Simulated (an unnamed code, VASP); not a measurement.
**One calculation of Na2MoH6, two programs**

INCAR

```
SYSTEM = Na2MoH6
  ALGO = Normal
  EDIFF = 1E-7
  EDIFFG = -0.04
  ENCUT = 600
  GGA = PE
  IBRION = 2
  ISIF = 3
  ISMEAR = 0
  LASPH = .TRUE.
  LCHARG = .FALSE.
  LREAL = .FALSE.
  LWAVE = .FALSE.
  NELM = 80
  NSW = 90
  PREC = Accurate
  SIGMA = 0.1
```

Contents of KPOINTS:

```
k-points
0
G
  4 4 2
  0 0 0
```

POSCAR

```
Na2MoH6
1.0
    4.4222191900      0.0000000000      0.0000000000
    0.0000000000      4.4222191900      0.0000000000
    0.0000000000      0.0000000000      8.8444383800
Na H Mo
2 6 1
Direct
    0.5000000000      0.5000000000      0.2500000000
    0.5000000000      0.5000000000      0.7500000000
    0.5000000000      0.0000000000      0.0000000000
    0.5000000000      0.0000000000      0.5000000000
    0.0000000000      0.5000000000      0.0000000000
    0.0000000000      0.5000000000      0.5000000000
    0.0000000000      0.0000000000      0.2500000000
    0.0000000000      0.0000000000      0.7500000000
    0.0000000000      0.0000000000      0.0000000000
```

Input for the unnamed code:

```yaml
crystal:
  lattice:
    - [4.42221919, 0.0, 0.0]
    - [0.0, 4.42221919, 0.0]
    - [0.0, 0.0, 8.84443838]
  atoms:
    - { symbol: Na, position: [0.5, 0.5, 0.25] }
    - { symbol: Na, position: [0.5, 0.5, 0.75] }
    - { symbol: H, position: [0.5, 0.0, 0.0] }
    - { symbol: H, position: [0.5, 0.0, 0.5] }
    - { symbol: H, position: [0.0, 0.5, 0.0] }
    - { symbol: H, position: [0.0, 0.5, 0.5] }
    - { symbol: H, position: [0.0, 0.0, 0.25] }
    - { symbol: H, position: [0.0, 0.0, 0.75] }
    - { symbol: Mo, position: [0.0, 0.0, 0.0] }
basis:
  ecutwfc: 420
kpoints:
  mp_grid: { grid: [4, 4, 2] }
hamiltonian:
  xc: pbe
scf:
  occupations: { method: gaussian, width: 0.1 }
  lower_state_search: "off"
output:
  forces: true
  stress: true
  eigenvalues: true
relax:
  adjacent_minimum: "off"
  f_tol: 0.04
  max_steps: 70
  cell: { stress_tol: 0.4 }
```

Change from the starting cell: ordered vacancies on the cation sites of perovskite (P4/mmm, No. 123).

Alike in both runs: task relaxation of cell and atoms; functional PBE; k mesh 4 × 4 × 2; occupations gaussian, width 0.1 eV; no spin polarisation.

```csv
,VASP,unnamed code
version,VASP 6.6.1,unnamed code
potentials or method,"VASP PAW PBE potentials, release 64 (Na_pv, H, Mo_sv), cutoff 600 eV","scalar-relativistic, plane waves, PAW"
valence electrons in the cell,34,38
```

|  | VASP | unnamed code | unnamed code less VASP |
| --- | --- | --- | --- |
| gap on the k mesh at the Fermi level, each at its own relaxed structure (eV) | none | none | - |
| relaxed volume (Å³/atom) | 11.28 | 11.29 | +0.010 |
| relaxed cell length with the largest relative difference (Å) | 3.434 | 3.436 | +0.0019 |

A gap of «none» marks a metal or a gap that the smearing closes. VASP's potentials hold 34 valence electrons a cell and the unnamed code's 38, so a difference there can come from the potentials and not from the codes.

Noted on VASP's run: the volume moved by over 15 %.

How long it took:

- unnamed code: 18 s of wall time on 1 thread of an Intel Xeon 6975P-C (Granite Rapids), started by `dft run input.yaml --threads 1 --pin off --max-ram 2048MiB --backend cpu --events-out ev --progress --plain --runs-dir out`.

Each time is that of a single run on a shared host, so it is rough. The unnamed code's time covers its whole relaxation, of 9 steps. The unnamed code was a development build. These times show the scale of the cost.
